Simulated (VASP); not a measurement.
# CdTe (P1) in VASP: relaxation of cell and atoms with PBE

Aim: the relaxation of cell and atoms of CdTe with PBE.

Program: VASP 6.6.1. These are calculated values, not measurements. Logs are shortened: lines on timing, memory, paths and dates and some standing lists are left out, and cuts for length are marked.

## Step 1: The cell of the first run

The typed cell holds 4 atoms: a = 4.821 Å, b = 4.717 Å, c = 8.356 Å, α = 72.05°, β = 72.69°, γ = 59.01°.

## Step 2: Relaxation of cell and atoms, PBE

File INCAR:

```
PREC = Accurate
ENCUT = 600
EDIFF = 1E-6
ISMEAR = 0
SIGMA = 0.1
LREAL = F
LASPH = T
NELM = 80
ALGO = Normal
ISIF = 3
LWAVE = F
LCHARG = F
GGA = PE
IBRION = 2
NSW = 80
EDIFFG = -0.025
```

File KPOINTS:

```
Automatic mesh
0
Gamma
  4 4 4
```

File POSCAR:

```
CdTe
1.0
   -0.0032877518      3.4254188732      3.3917136081
    3.2753828221      3.3949707761      0.0271603454
   -3.3672222423      6.8546206270     -3.3922087369
Cd Te
2 2
Direct
    0.5005701901      0.4983351877      0.4957894786
   -0.0343965246      0.0204128606      0.0124692940
    0.1409877861      0.1095885305      0.6127302453
    0.6428385484      0.6216634211      0.1290109820
```

Potentials or basis: VASP PAW PBE potentials, release 64 (Cd, Te).

Run with:

```
> cat potpaw_PBE.64/Cd/POTCAR potpaw_PBE.64/Te/POTCAR > POTCAR
> mpirun -np 1 vasp_std > vasp.out
```

OUTCAR:

```text
PREC = Accurate
   ENCUT = 600
   EDIFF = 1E-6
   ISMEAR = 0
   LREAL = F
   LASPH = T
   NELM = 80
   ISIF = 3
   GGA = PE
   IBRION = 2
   NSW = 80
   EDIFFG = -0.025

 ion  position               nearest neighbor table
   1  0.501  0.498  0.496-   3 2.80   4 2.87   3 2.91   3 2.95
   2  0.966  0.020  0.012-   4 2.77   4 2.81   4 3.10   3 3.14
   3  0.141  0.110  0.613-   1 2.80   1 2.91   1 2.95   2 3.14
   4  0.643  0.622  0.129-   2 2.77   2 2.81   1 2.87   2 3.10

  LATTYP: Found a triclinic cell.
 ALAT       =     4.6979598206
 B/A-ratio  =     1.0260838382
 C/A-ratio  =     1.7525038819
 COS(alpha) =     0.0069307527
 COS(beta)  =     0.2683509916
 COS(gamma) =     0.5089823457

  Lattice vectors:

 A1 = (  -3.2786705739,   0.0304480971,   3.3645532627)
 A2 = (  -0.0032877518,   3.4254188732,   3.3917136081)
 A3 = (  -6.6426050644,   3.4596498509,  -3.4193690823)

Analysis of symmetry for initial positions (statically):
=====================================================================
 Subroutine PRICEL returns:
 Original cell was already a primitive cell.

 Routine SETGRP: Setting up the symmetry group for a
 triclinic supercell.

 Subroutine GETGRP returns: Found  1 space group operations
 (whereof  1 operations were pure point group operations)
 out of a pool of  2 trial point group operations.

The static configuration has the point symmetry C_1 .

Analysis of symmetry for dynamics (positions and initial velocities):
=====================================================================
 Subroutine PRICEL returns:
 Original cell was already a primitive cell.

 Routine SETGRP: Setting up the symmetry group for a
 triclinic supercell.

 Subroutine GETGRP returns: Found  1 space group operations
 (whereof  1 operations were pure point group operations)
 out of a pool of  2 trial point group operations.

The dynamic configuration has the point symmetry C_1 .

 Subroutine INISYM returns: Found  1 space group operations
 (whereof  1 operations are pure point group operations),
 and found     1 'primitive' translations

----------------------------------------------------------------------------------------

[... 114 lines left out ...]
   IMIX   =      4    mixing-type and parameters
     AMIX     =   0.40;   BMIX     =  1.00
     AMIX_MAG =   1.60;   BMIX_MAG =  1.00
  volume/ion in A,a.u.               =      38.18       257.63
  Fermi-wavevector in a.u.,A,eV,Ry     =   1.011324  1.911125 13.915705  1.022775
  Thomas-Fermi vector in A             =   2.144366
   LORBIT       =      0    0 simple, 1 ext, 2 COOP (PROOUT), +10 PAW based schemes
   GGA     = PE    functional components
   LHFCALC =     F    Hartree Fock is set to
   AEXX    =    0.0000 exact exchange contribution
   IVDW    =     0    specifies the selected vdW correction
   LEPSILON=     F    determine dielectric tensor
   LRPA    =     F    only Hartree local field effects (RPA)
 conjugate gradient relaxation of ions
 non-spin polarized calculation
 Gauss-broadening in eV      SIGMA  =   0.10
  energy-cutoff  :      600.00
  volume of cell :      152.71
 maximum number of plane-waves:      5122
 NGX is ok and might be reduce to    40
   NGX = 19   NGY = 19   NGZ = 33

--------------------------------------- Ionic step        1  -------------------------------------------

 number of electron      36.0000000 magnetization

 Free energy of the ion-electron system (eV)
  ---------------------------------------------------
  ext. energy  EPLUGINS =         0.00000000
  ---------------------------------------------------
  free energy    TOTEN  =        -9.37964037 eV

  energy without entropy =       -9.37957248  energy(sigma->0) =       -9.37960642

------------------------ aborting loop because EDIFF is reached ----------------------------------------

  FORCE on cell =-STRESS in cart. coord.  units (eV):
  Direction    XX          YY          ZZ          XY          YZ          ZX
  --------------------------------------------------------------------------------------
  -------------------------------------------------------------------------------------
  Total       -0.4770437     -1.0492976     -1.1145402      1.2078643     -0.4274327     -0.4448596
  in kB       -5.0050932    -11.0091234    -11.6936422     12.6727891     -4.4845801     -4.6674211
  external PRESSURE =      -9.2359530 kB  Pullay stress =       0.0000000 kB
[... 95 lines left out ...]
  FREE ENERGIE OF THE ION-ELECTRON SYSTEM (eV)
  ---------------------------------------------------
  free  energy   TOTEN  =        -9.5190784617 eV

  energy  without entropy=       -9.5190712458  energy(sigma->0) =       -9.51907485

[... ionic steps 4 to 7 ...]

--------------------------------------- Ionic step        8  -------------------------------------------

 number of electron      35.9999997 magnetization

------------------------ aborting loop because EDIFF is reached ----------------------------------------
[... 71 lines left out ...]
--------------------------------------- Ionic step       10  -------------------------------------------

 number of electron      35.9999995 magnetization

 Free energy of the ion-electron system (eV)
  ---------------------------------------------------
  ext. energy  EPLUGINS =         0.00000000
  ---------------------------------------------------
  free energy    TOTEN  =        -9.56901408 eV

  energy without entropy =       -9.56901297  energy(sigma->0) =       -9.56901353

 E-fermi :   2.0720     XC(G=0):  -8.2871

 val. band max:        1.7919277077   @ k =   0.0000   0.0000   0.0000
 cond. band min:       2.3439464129   @ k =   0.0000   0.0000   0.0000
 fundamental gap:      0.5520187053
 Fermi energy:         2.0719836012

 k-point     1 :       0.0000    0.0000    0.0000
  band No.  band energies     occupation
      1      -9.0329      2.00000
      2      -8.6925      2.00000
      3      -6.3209      2.00000
      4      -6.3170      2.00000
      5      -6.3162      2.00000
      6      -6.2637      2.00000
[... 589 lines left out ...]
     21       6.2126      0.00000
     22       6.3592      0.00000

 [... further k-points ...]

------------------------ aborting loop because EDIFF is reached ----------------------------------------

  FORCE on cell =-STRESS in cart. coord.  units (eV):
  Direction    XX          YY          ZZ          XY          YZ          ZX
  --------------------------------------------------------------------------------------
  -------------------------------------------------------------------------------------
  Total        0.0544134      0.0524058      0.0567024     -0.0007867      0.0032340      0.0103525
  in kB        0.5992985      0.5771868      0.6245091     -0.0086646      0.0356186      0.1140206
  external PRESSURE =       0.6003314 kB  Pullay stress =       0.0000000 kB
[... 19 lines left out ...]
  FREE ENERGIE OF THE ION-ELECTRON SYSTEM (eV)
  ---------------------------------------------------
  free  energy   TOTEN  =        -9.5690140824 eV

  energy  without entropy=       -9.5690129732  energy(sigma->0) =       -9.56901353

 reached required accuracy - stopping structural energy minimisation
```

OSZICAR:

```text
N       E                     dE             d eps       ncg     rms          rms(c)
DAV:   1     0.236993416625E+03    0.23699E+03   -0.17257E+04  1584   0.157E+03
DAV:   2     0.297304908175E+01   -0.23402E+03   -0.22879E+03  1764   0.335E+02
DAV:   3    -0.972920882740E+01   -0.12702E+02   -0.12649E+02  1860   0.781E+01
DAV:   4    -0.990655640496E+01   -0.17735E+00   -0.17728E+00  2068   0.818E+00
[... 88 lines left out ...]
DAV:   2    -0.956979752733E+01    0.46267E-02   -0.17174E-02  1908   0.151E+00    0.187E-01
DAV:   3    -0.956918949588E+01    0.60803E-03   -0.14744E-03  1716   0.315E-01    0.155E-01
DAV:   4    -0.956902761688E+01    0.16188E-03   -0.23133E-04  1860   0.996E-02    0.309E-02
DAV:   5    -0.956901446042E+01    0.13156E-04   -0.41192E-05  1788   0.657E-02    0.203E-02
DAV:   6    -0.956901408241E+01    0.37800E-06   -0.66683E-06  1830   0.235E-02
  10 F= -.95690141E+01 E0= -.95690135E+01  d E =-.668079E-03
```

CONTCAR:

```text
CdTe
   1.00000000000000
     0.0015851116103175    3.3201863556481630    3.3190688244396624
     3.3217301243598465    3.3191703524035092   -0.0000737269614399
    -3.2876390706553322    6.6155151376593455   -3.2942677670056302
  Cd              Te
     2     2
Direct
     0.5049259066540661    0.4903893132861382    0.5002460054799264
     0.9945109044550964    0.0095535280415289    0.0002891035390982
     0.1297514699168910    0.1164238242133485    0.6245564778150511
     0.6208117189739467    0.6336333343589826    0.1249084130659227

  0.00000000E+00  0.00000000E+00  0.00000000E+00
  0.00000000E+00  0.00000000E+00  0.00000000E+00
  0.00000000E+00  0.00000000E+00  0.00000000E+00
  0.00000000E+00  0.00000000E+00  0.00000000E+00
```

It took 16 min on 1 thread of Intel Xeon 6975P-C, shared host; peak memory 0.43 GiB.

Results:

* Free energy: -9.5690 eV
* Relaxed volume: 36.37 Å³/atom
* Relaxed cell: a = 4.695 Å, b = 4.696 Å, c = 8.089 Å, α = 73.11°, β = 73.12°, γ = 59.99°
* Space group after relaxing (to 0.05 Å): Cm (No. 8)
* Energy gained by relaxing: 47.3 meV/atom
* Ionic steps: 10
* Pressure after relaxing: 0.1 GPa
* Largest force after relaxing: 0.024 eV/Å
* Band gap on the k mesh: 0.55 eV, direct

Forces in eV/Å, atoms in the order of the input:
```
Cd   0.004  0.004 -0.005
Cd  -0.005  0.002  0.012
Te   0.011  0.014 -0.014
Te  -0.010 -0.021  0.007
```

The path:
```csv
step,energy change (eV),largest force (eV/Å),pressure (GPa),volume (Å³)
1,0.0000,0.8048,-0.92,152.71
2,-0.1128,0.5886,-0.34,147.85
3,-0.1394,0.4259,0.43,144.19
4,-0.1737,0.1507,0.20,144.82
5,-0.1798,0.0621,0.09,145.23
6,-0.1867,0.0683,-0.06,145.82
7,-0.1867,0.0712,-0.07,145.84
8,-0.1879,0.0575,0.02,145.49
9,-0.1887,0.0385,0.17,144.89
10,-0.1894,0.0237,0.06,145.47
```

Final structure:
```cif
data_structure
_symmetry_space_group_name_H-M 'P 1'
_symmetry_Int_Tables_number 1
_cell_length_a 4.6947
_cell_length_b 4.6958
_cell_length_c 8.0886
_cell_angle_alpha 73.106
_cell_angle_beta 73.121
_cell_angle_gamma 59.992
_cell_volume 145.47
loop_
_atom_site_label
_atom_site_type_symbol
_atom_site_fract_x
_atom_site_fract_y
_atom_site_fract_z
_atom_site_occupancy
Cd1 Cd 0.50493 0.49039 0.50025 1
Cd2 Cd 0.99451 0.00955 0.00029 1
Te1 Te 0.12975 0.11642 0.62456 1
Te2 Te 0.62081 0.63363 0.12491 1
```

Caveat: spin-orbit coupling is left out, which moves the levels of the heavy elements.
